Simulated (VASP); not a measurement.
# Mn (Im-3m) in VASP: a series of runs

Runs on Mn. Level: LDA. Tasks: single point, relaxation of cell and atoms.

Program: VASP 6.6.1. These are calculated values, not measurements. Logs are shortened: lines on timing, memory, paths and dates and some standing lists are left out, and cuts for length are marked.

## 1. The cell of the first run

The structure is cubic, space group Im-3m (No. 229). Conventional cell: a = 2.762 Å, b = 2.762 Å, c = 2.762 Å, α = 90.00°, β = 90.00°, γ = 90.00°. Mn (site symmetry m-3m) has 14 Mn at 2.39 to 2.76 Å within 3.2 Å.

## 2. Single point, LDA (volume scaled by 1.04)

Input file INCAR:

```
SYSTEM = Mn
ALGO = Normal ; EDIFF = 1E-6
ENCUT = 520 ; GGA = CA
ISIF = 2 ; ISMEAR = -1
LASPH = .TRUE. ; LCHARG = .FALSE.
LREAL = .FALSE. ; LWAVE = .FALSE.
NBANDS = 12 ; NELM = 100
PREC = Accurate ; SIGMA = 0.1
```

Input file KPOINTS:

```
k-points
0
G
  18 18 18
  0 0 0
```

Input file POSCAR:

```
Mn
1.0
   -1.3811909897      1.3811909897      1.3811909897
    1.3811909897     -1.3811909897      1.3811909897
    1.3811909897      1.3811909897     -1.3811909897
Mn
1
Direct
    0.0000000000      0.0000000000      0.0000000000
```

Potentials or basis: VASP PAW LDA potentials, release 64 (Mn_pv).

Started as:

```sh
cat potpaw_LDA.64/Mn_pv/POTCAR > POTCAR
mpirun -np 1 vasp_std > vasp.out
```

OUTCAR:

```text
SYSTEM = Mn
   EDIFF = 1E-6
   ENCUT = 520
   GGA = CA
   ISIF = 2
   ISMEAR = -1
   LASPH = .TRUE.
   LREAL = .FALSE.
   NELM = 100
   PREC = Accurate

 ion  position               nearest neighbor table
   1  0.000  0.000  0.000-

  LATTYP: Found a body centered cubic cell.
 ALAT       =     2.7623819794

  Lattice vectors:

 A1 = (  -1.3811909897,   1.3811909897,   1.3811909897)
 A2 = (   1.3811909897,  -1.3811909897,   1.3811909897)
 A3 = (   1.3811909897,   1.3811909897,  -1.3811909897)

Analysis of symmetry for initial positions (statically):
=====================================================================
 Subroutine PRICEL returns:
 Original cell was already a primitive cell.

 Routine SETGRP: Setting up the symmetry group for a
 body centered cubic supercell.

 Subroutine GETGRP returns: Found 48 space group operations
 (whereof 48 operations were pure point group operations)
 out of a pool of 48 trial point group operations.

The static configuration has the point symmetry O_h .

Analysis of symmetry for dynamics (positions and initial velocities):
=====================================================================
 Subroutine PRICEL returns:
 Original cell was already a primitive cell.

 Routine SETGRP: Setting up the symmetry group for a
 body centered cubic supercell.

 Subroutine GETGRP returns: Found 48 space group operations
 (whereof 48 operations were pure point group operations)
 out of a pool of 48 trial point group operations.

The dynamic configuration has the point symmetry O_h .

 Subroutine INISYM returns: Found 48 space group operations
 (whereof 48 operations are pure point group operations),
 and found     1 'primitive' translations

----------------------------------------------------------------------------------------

                                     Primitive cell

  volume of cell :      10.5395

  direct lattice vectors                    reciprocal lattice vectors
    -1.381190990  1.381190990  1.381190990     0.000000000  0.362006416  0.362006416
     1.381190990 -1.381190990  1.381190990     0.362006416  0.000000000  0.362006416
     1.381190990  1.381190990 -1.381190990     0.362006416  0.362006416  0.000000000

  length of vectors
     2.392292969  2.392292969  2.392292969     0.511954383  0.511954383  0.511954383

[... 76 lines left out ...]
   ENCUT  =  520.0 eV  38.22 Ry    6.18 a.u.   4.45  4.45  4.45*2*pi/ulx,y,z
   NELM   =    100;   NELMIN=  2; NELMDL= -5     # of ELM steps
   EDIFF  = 0.1E-05   stopping-criterion for ELM
   LREAL  =      F    real-space projection
   EDIFFG = 0.1E-04   stopping-criterion for IOM
   NSW    =      0    number of steps for IOM
   IBRION =     -1    ionic relax: 0-MD 1-quasi-New 2-CG
   NFREE  =      0    steps in history (QN), initial steepest desc. (CG)
   ISIF   =      2    stress and relaxation
   ISYM   =      2    0-nonsym 1-usesym 2-fastsym
   POTIM  = 0.5000    time-step for ionic-motion
   TEBEG  =    0.0;   TEEND  =   0.0 temperature during run
   PSTRESS=    0.0 pullay stress
   NELECT =      13.0000    total number of electrons
   NUPDOWN=      -1.0000    fix difference up-down
   EMIN   =  10.00;   EMAX   =-10.00  energy-range for DOS
   EFERMI =   0.00;   METHOD = LEGACY
   ISMEAR =    -1;   SIGMA  =   0.10  broadening in eV -4-tet -1-fermi 0-gaus
   EFERMI_NEDOS =   21; number of points for ismear=-14 and -15
   IALGO  =     38    algorithm
   IMIX   =      4    mixing-type and parameters
     AMIX     =   0.40;   BMIX     =  1.00
     AMIX_MAG =   1.60;   BMIX_MAG =  1.00
  volume/ion in A,a.u.               =      10.54        71.12
  Fermi-wavevector in a.u.,A,eV,Ry     =   1.755694  3.317781 41.939445  3.082462
  Thomas-Fermi vector in A             =   2.825390
   LORBIT       =      0    0 simple, 1 ext, 2 COOP (PROOUT), +10 PAW based schemes
   GGA     = CA    functional components
   LHFCALC =     F    Hartree Fock is set to
   AEXX    =    0.0000 exact exchange contribution
   IVDW    =     0    specifies the selected vdW correction
   LEPSILON=     F    determine dielectric tensor
   LRPA    =     F    only Hartree local field effects (RPA)
 non-spin polarized calculation
  energy-cutoff  :      520.00
  volume of cell :       10.54
 maximum number of plane-waves:       321
 NGX is ok and might be reduce to    18
   NGX =  9   NGY =  9   NGZ =  9

 number of electron      12.9999982 magnetization

 Free energy of the ion-electron system (eV)
  ---------------------------------------------------
  ext. energy  EPLUGINS =         0.00000000
  ---------------------------------------------------
  free energy    TOTEN  =       -10.03497504 eV

  energy without entropy =       -9.96242285  energy(sigma->0) =       -9.99869895

 E-fermi :  10.9242     XC(G=0): -14.4935

 val. band max:       10.9226646394   @ k =  -0.2222   0.2778   0.1111
 cond. band min:      10.9283909119   @ k =  -0.3333   0.3889   0.0556
 fundamental gap:      0.0057262726
 Fermi energy:        10.9241975487

 k-point     1 :       0.0000    0.0000    0.0000
  band No.  band energies     occupation
      1     -36.6324      2.00000
      2     -36.6324      2.00000
      3     -36.6324      2.00000
      4       2.2542      2.00000
      5       9.2969      2.00000
      6       9.2969      2.00000
      7       9.2969      2.00000
      8      11.2375      0.08353
      9      11.2375      0.08353
     10      34.8662      0.00000
     11      34.8662      0.00000
     12      34.8662      0.00000
[... 331 lines left out ...]
 k-point    24 :       0.3889    0.1111   -0.0000
  band No.  band energies     occupation
      1     -37.4165      2.00000
      2     -36.9209      2.00000
      3     -36.6724      2.00000
      4       6.1652      2.00000
      5       7.8864      2.00000
      6      10.0054      1.99980
      7      11.1911      0.12970
      8      11.8680      0.00016
      9      13.9877      0.00000
     10      21.1450      0.00000
     11      28.0277      0.00000
     12      31.7890      0.00000

 [... further k-points ...]
[... 5 lines left out ...]
  --------------------------------------------------------------------------------------
  -------------------------------------------------------------------------------------
  Total       -0.7546255     -0.7546255     -0.7546255      0.0000000      0.0000000      0.0000000
  in kB     -114.7151714   -114.7151714   -114.7151714      0.0000000      0.0000000      0.0000000
  external PRESSURE =    -114.7151714 kB  Pullay stress =       0.0000000 kB

 VOLUME and BASIS-vectors are now :
 -----------------------------------------------------------------------------
  energy-cutoff  :      520.00
  volume of cell :       10.54
      direct lattice vectors                 reciprocal lattice vectors
    -1.381190990  1.381190990  1.381190990     0.000000000  0.362006416  0.362006416
     1.381190990 -1.381190990  1.381190990     0.362006416  0.000000000  0.362006416
     1.381190990  1.381190990 -1.381190990     0.362006416  0.362006416  0.000000000

 POSITION                                       TOTAL-FORCE (eV/Angst)
 -----------------------------------------------------------------------------------
      0.00000      0.00000      0.00000         0.000000     -0.000000      0.000000
 -----------------------------------------------------------------------------------
    total drift:                                0.000000     -0.000000      0.000000

  FREE ENERGIE OF THE ION-ELECTRON SYSTEM (eV)
  ---------------------------------------------------
  free  energy   TOTEN  =       -10.0349750379 eV

  energy  without entropy=       -9.9624228529  energy(sigma->0) =       -9.99869895
```

Run time: 34 s. Hardware: 1 thread of AMD EPYC 7R13, shared host; peak memory 0.1 GiB.

Results:

```
Free energy : -10.0350 eV
Pressure    : -11.5 GPa
```

Caveat: the cell differs from its parent crystal (volume scaled by 1.04); the run has no spin polarisation. Spin polarisation is off, so any magnetic state and its effect on volume and gap are missing.

## 3. Single point, LDA (volume scaled by 1.08)

Input file INCAR:

```
PREC     = Accurate       # precision mode
ENCUT    = 520            # plane-wave cutoff, eV
EDIFF    = 1E-7           # SCF threshold, eV
ISMEAR   = -1             # smearing method
SIGMA    = 0.1            # smearing width, eV
LREAL    = False          # projectors in reciprocal space
LASPH    = True           # aspherical terms in the spheres
NELM     = 80             # most SCF steps
ALGO     = Normal         # electronic algorithm
ISIF     = 2              # what is computed and relaxed
LWAVE    = False          # write WAVECAR
LCHARG   = False          # write CHGCAR
GGA      = CA             # functional
NBANDS   = 12             # bands
```

Input file KPOINTS:

```
Automatic mesh
0
Gamma
  18 18 18
```

Input file POSCAR:

```
Mn
1.0
   -1.3986762761      1.3986762761      1.3986762761
    1.3986762761     -1.3986762761      1.3986762761
    1.3986762761      1.3986762761     -1.3986762761
Mn
1
Direct
    0.0000000000      0.0000000000      0.0000000000
```

Potentials or basis: VASP PAW LDA potentials, release 64 (Mn_pv).

Started as:

```sh
cat potpaw_LDA.64/Mn_pv/POTCAR > POTCAR
mpirun -np 1 vasp_std > vasp.out
```

Wall time 35 s (1 thread of AMD EPYC 7R13, shared host); peak memory 0.1 GiB.

It converged, with:

```
Free energy : -9.9937 eV
Pressure    : -20.9 GPa
```

Levels at points of the mesh, in eV from the Fermi level:
| k point | band 2 | band 3 | band 4 | band 5 | band 6 | band 7 | band 8 | band 9 | band 10 | band 11 |
| --- | --- | --- | --- | --- | --- | --- | --- | --- | --- | --- |
| (0.00, 0.00, 0.00) | -47.56 | -47.56 | -8.48 | -1.54 | -1.54 | -1.54 | 0.30 | 0.30 | 23.64 | 23.64 |
| (0.50, 0.00, 0.00) | -47.80 | -47.57 | -4.85 | -2.96 | 0.31 | 0.59 | 0.72 | 1.93 | 9.13 | 17.88 |
| (0.50, 0.50, 0.50) | -48.08 | -48.08 | -4.70 | -4.70 | 1.57 | 1.57 | 1.57 | 10.46 | 10.46 | 10.46 |

Caveat: the cell differs from its parent crystal (volume scaled by 1.08); the run has no spin polarisation. Spin polarisation is off, so any magnetic state and its effect on volume and gap are missing.

## 4. Single point, LDA (volume scaled by 1.12)

Input file INCAR:

```
PREC = Accurate ; ENCUT = 520
EDIFF = 1E-7 ; ISMEAR = -1
SIGMA = 0.1 ; LREAL = False
LASPH = True ; NELM = 100
ALGO = Normal ; ISIF = 2
LWAVE = False ; LCHARG = True
LELF = True ; LVHAR = True
NBANDS = 12
```

KPOINTS is that of step 3.

Input file POSCAR:

```
Mn
1.0
   -1.4157349851      1.4157349851      1.4157349851
    1.4157349851     -1.4157349851      1.4157349851
    1.4157349851      1.4157349851     -1.4157349851
Mn
1
Direct
    0.0000000000      0.0000000000      0.0000000000
```

Started as:

```sh
cat potpaw_LDA.64/Mn_pv/POTCAR > POTCAR
mpirun -np 1 vasp_std > vasp.out
```

Run time: 39 s. Hardware: 1 thread of AMD EPYC 7R13, shared host; peak memory 0.1 GiB.

Results (log left out):

- Free energy: -9.9309 eV
- Pressure: -28.5 GPa

Levels at points of the mesh, in eV from the Fermi level:
| k point | band 2 | band 3 | band 4 | band 5 | band 6 | band 7 | band 8 | band 9 | band 10 | band 11 |
| --- | --- | --- | --- | --- | --- | --- | --- | --- | --- | --- |
| (0.00, 0.00, 0.00) | -47.57 | -47.57 | -8.30 | -1.46 | -1.46 | -1.46 | 0.29 | 0.29 | 23.36 | 23.36 |
| (0.50, 0.00, 0.00) | -47.78 | -47.57 | -4.64 | -2.81 | 0.29 | 0.56 | 0.69 | 1.83 | 8.75 | 17.62 |
| (0.50, 0.50, 0.50) | -48.03 | -48.03 | -4.46 | -4.46 | 1.49 | 1.49 | 1.49 | 10.17 | 10.17 | 10.17 |

Caveat: the cell differs from its parent crystal (volume scaled by 1.12); the run has no spin polarisation. Spin polarisation is off, so any magnetic state and its effect on volume and gap are missing.

## 5. Relaxation of cell and atoms, LDA

This run uses another cell than the first one, of 11.75 Å³/atom, 1.115 times its volume.

Input file INCAR:

```
SYSTEM = Mn
PREC = Accurate
ENCUT = 600
EDIFF = 1E-7
ISMEAR = -1
SIGMA = 0.1
LREAL = .FALSE.
LASPH = .TRUE.
NELM = 100
ALGO = Normal
ISIF = 3
LWAVE = .FALSE.
LCHARG = .FALSE.
GGA = CA
IBRION = 2
NSW = 80
EDIFFG = -0.01
```

Input file KPOINTS:

```
regular mesh
0
G
  15 15 15
  0 0 0
```

Input file POSCAR:

```
Mn
1.0
   -1.4321439648      1.4321439648      1.4321439648
    1.4321439648     -1.4321439648      1.4321439648
    1.4321439648      1.4321439648     -1.4321439648
Mn
1
Direct
    0.0000000000      0.0000000000      0.0000000000
```

Started as:

```sh
cat potpaw_LDA.64/Mn_pv/POTCAR > POTCAR
mpirun -np 1 vasp_std > vasp.out
```

Wall time 79 s (1 thread of AMD EPYC 7R13, shared host); peak memory 0.11 GiB.

The run converged. Its results:

* Free energy: -10.0505 eV
* Relaxed volume: 10.14 Å³/atom
* Relaxed cell: a = 2.362 Å, b = 2.362 Å, c = 2.362 Å, α = 109.47°, β = 109.47°, γ = 109.47°
* Space group after relaxing (to 0.05 Å): Im-3m (No. 229)
* Energy gained by relaxing: 198.5 meV/atom
* Ionic steps: 5
* Pressure after relaxing: 0.1 GPa

Step by step:
| step | energy change (eV) | largest force (eV/Å) | pressure (GPa) | volume (Å³) |
| --- | --- | --- | --- | --- |
| 1 | 0.0000 | 0.0000 | -34.48 | 11.75 |
| 2 | 0.5536 | 0.0000 | 136.99 | 7.95 |
| 3 | -0.1973 | 0.0000 | -3.77 | 10.25 |
| 4 | -0.1984 | 0.0000 | -0.85 | 10.17 |
| 5 | -0.1985 | 0.0000 | 0.12 | 10.14 |

Final structure:
```
Mn
1.0
    -1.36343    1.36343    1.36343
     1.36343   -1.36343    1.36343
     1.36343    1.36343   -1.36343
Mn
1
Cartesian
  0.0000 0.0000 0.0000
```

Levels at points of the mesh, in eV from the Fermi level:
| k point | band 3 | band 4 | band 5 | band 6 | band 7 | band 8 | band 9 | band 10 |
| --- | --- | --- | --- | --- | --- | --- | --- | --- |
| (0.00, 0.00, 0.00) | -47.54 | -8.85 | -1.72 | -1.72 | -1.72 | 0.33 | 0.33 | 24.25 |

Caveat: the run has no spin polarisation.

## 6. The runs side by side

| task | cell | k mesh | cutoff (eV) | gap on the mesh (eV) | pressure (GPa) |
| --- | --- | --- | --- | --- | --- |
| single point | a = 2.392 Å, angles 109.5°, 1 atom | 18 × 18 × 18 | 520 | none | -11.5 |
| single point | a = 2.423 Å, angles 109.5°, 1 atom | 18 × 18 × 18 | 520 | none | -20.9 |
| single point | a = 2.452 Å, angles 109.5°, 1 atom | 18 × 18 × 18 | 520 | none | -28.5 |
| relaxation of cell and atoms | relaxed from a = 2.481 Å, angles 109.5°, 1 atom | 15 × 15 × 15 | 600 | none | 0.1 |

Alike in all rows: level LDA; potentials or basis VASP PAW LDA potentials, release 64 (Mn_pv); no spin polarisation; smearing fermi-dirac 0.1 eV.

Caveats: the run has no spin polarisation.

Absolute energies hang on the potentials; compare differences alone.
